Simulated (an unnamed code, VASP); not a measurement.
# AlN in VASP and in the unnamed code

File INCAR:

```
SYSTEM = AlN
  ALGO = Normal
  EDIFF = 1E-6
  ENCUT = 520
  GGA = CA
  ISIF = 2
  ISMEAR = 0
  LASPH = .True.
  LCHARG = .False.
  LREAL = .False.
  LWAVE = .False.
  NBANDS = 26
  NELM = 100
  PREC = Accurate
  SIGMA = 0.05
```

Contents of KPOINTS:

```
k-points
0
Gamma
  8 6 4
  0 0 0
```

POSCAR

```
AlN
1.0
   -1.6378403119      2.8368226349      0.0000000000
    0.0000000000      0.0000000000      4.1006264518
    4.9135209358      2.8368226349      0.0000000000
Al N
4 4
Direct
    0.3739389465      0.7500000000      0.0741733445
    1.0000000000      0.7500000000      0.6666666667
    0.0000000000      0.2500000000      0.3333333333
    0.5000000000      0.2500000000      0.8333333333
    0.5000000000      0.2500000000      0.1666666667
    1.0000000000      0.2500000000      0.6666666667
    0.0000000000      0.7500000000      0.3333333333
    0.5000000000      0.7500000000      0.8333333333
```

Input for the unnamed code:

```yaml
crystal:
  lattice:
    - [-1.6378403119, 2.8368226349, 0.0]
    - [0.0, 0.0, 4.1006264518]
    - [4.9135209358, 2.8368226349, 0.0]
  atoms:
    - { symbol: Al, position: [0.3739389465, 0.75, 0.0741733445] }
    - { symbol: Al, position: [1.0, 0.75, 0.6666666667] }
    - { symbol: Al, position: [0.0, 0.25, 0.3333333333] }
    - { symbol: Al, position: [0.5, 0.25, 0.8333333333] }
    - { symbol: "N", position: [0.5, 0.25, 0.1666666667] }
    - { symbol: "N", position: [1.0, 0.25, 0.6666666667] }
    - { symbol: "N", position: [0.0, 0.75, 0.3333333333] }
    - { symbol: "N", position: [0.5, 0.75, 0.8333333333] }
basis:
  ecutwfc: 420
kpoints:
  mp_grid: { grid: [8, 6, 4] }
hamiltonian:
  xc: lda
  pseudopotentials: { kind: paw, paw: { folder: soft_1 } }
scf:
  occupations: { method: gaussian, width: 0.05 }
output:
  forces: true
  stress: true
  eigenvalues: true
```

Alike in both runs: task single point; functional LDA; k mesh 8 × 6 × 4; occupations gaussian, width 0.05 eV; no spin polarisation.

|  | VASP | unnamed code |
| --- | --- | --- |
| version | VASP 6.6.1 | unnamed code |
| potentials or method | VASP PAW LDA potentials, release 64 (Al, N), cutoff 520 eV | scalar-relativistic, plane waves, PAW |
| valence electrons in the cell | 32 | 32 |

```tsv
	VASP	unnamed code	unnamed code less VASP
gap on the k mesh at the Fermi level (eV)	1.56	1.56	-0.004
least direct gap on the mesh (eV)	1.63	1.63	-0.005
pressure (GPa)	19.3	18.3	-0.95
traceless stress, the component that is largest in VASP (GPa)	33.86	33.05	-0.817
rms of the force components (eV/Å)	6.422	6.354	-0.0678
```

LDA's correlation is that of Perdew and Zunger in VASP and of Perdew and Wang (1992) in the unnamed code. Atom by atom the forces differ by 0.072 eV/Å (rms over components).

How long it took:

|  | VASP | unnamed code |
| --- | --- | --- |
| wall time | not given | 13 s |
| run on | 1 core | 2 threads |
| processor | Intel Xeon 6975P-C (Granite Rapids) | Arm Neoverse N1 |
| launch command | `mpirun -np 1 vasp_std > vasp.out` | `dft run input.yaml --threads 2 --pin off --max-ram 4096MiB --backend cpu --events-out ev --progress --plain --runs-dir out` |

Each run was timed once on a shared host, so it is rough. A time includes anything else that the run computed. The unnamed code was a development build. These times show the scale of the cost.
